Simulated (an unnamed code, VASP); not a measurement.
One calculation of La3Hf, two programs

```
CELL_PARAMETERS angstrom
0.00000 4.00517 4.00517
4.00517 0.00000 4.00517
4.00517 4.00517 0.00000
ATOMIC_POSITIONS crystal
La 0.25000 0.25000 0.25000
La 0.00000 0.00000 0.00000
La 0.75000 0.75000 0.75000
Hf 0.50000 0.50000 0.50000
```

Alike in both runs: functional PBE; k mesh 10 × 10 × 10; occupations gaussian, width 0.1 eV; no spin polarisation.

The unnamed code relaxed the structure, and its values are those at the end. VASP's run is a single point on that final structure, the one shown.

|  | VASP | unnamed code |
| --- | --- | --- |
| version | VASP 6.6.1 | unnamed code |
| potentials or method | VASP PAW PBE potentials, release 64 (La, Hf_pv) | scalar-relativistic, plane waves, PAW |
| plane-wave cutoff (eV) | 520 | 420 |
| valence electrons in the cell | 43 | 59 |

|  | VASP | unnamed code | unnamed code less VASP |
| --- | --- | --- | --- |
| gap on the k mesh at the Fermi level (eV) | none | none | - |
| pressure (GPa) | 0.0 | 0.0 | +0.01 |

A gap of «none» marks a metal or a gap that the smearing closes. VASP's potentials hold 43 valence electrons a cell and the unnamed code's 59, so a difference there can come from the potentials and not from the codes.

Neither program's run includes spin-orbit coupling.

Cost of the runs:

- unnamed code: 43 s of wall time on 1 thread of an Intel Xeon at 2.7 GHz, started by `dft run input.yaml --threads 1 --pin off --max-ram 2560MiB --backend cpu --events-out ev --progress --plain --runs-dir out`.

Each run was timed once on a shared host, so it is rough. The unnamed code's time covers its whole relaxation, of 3 steps. The unnamed code was a development build.
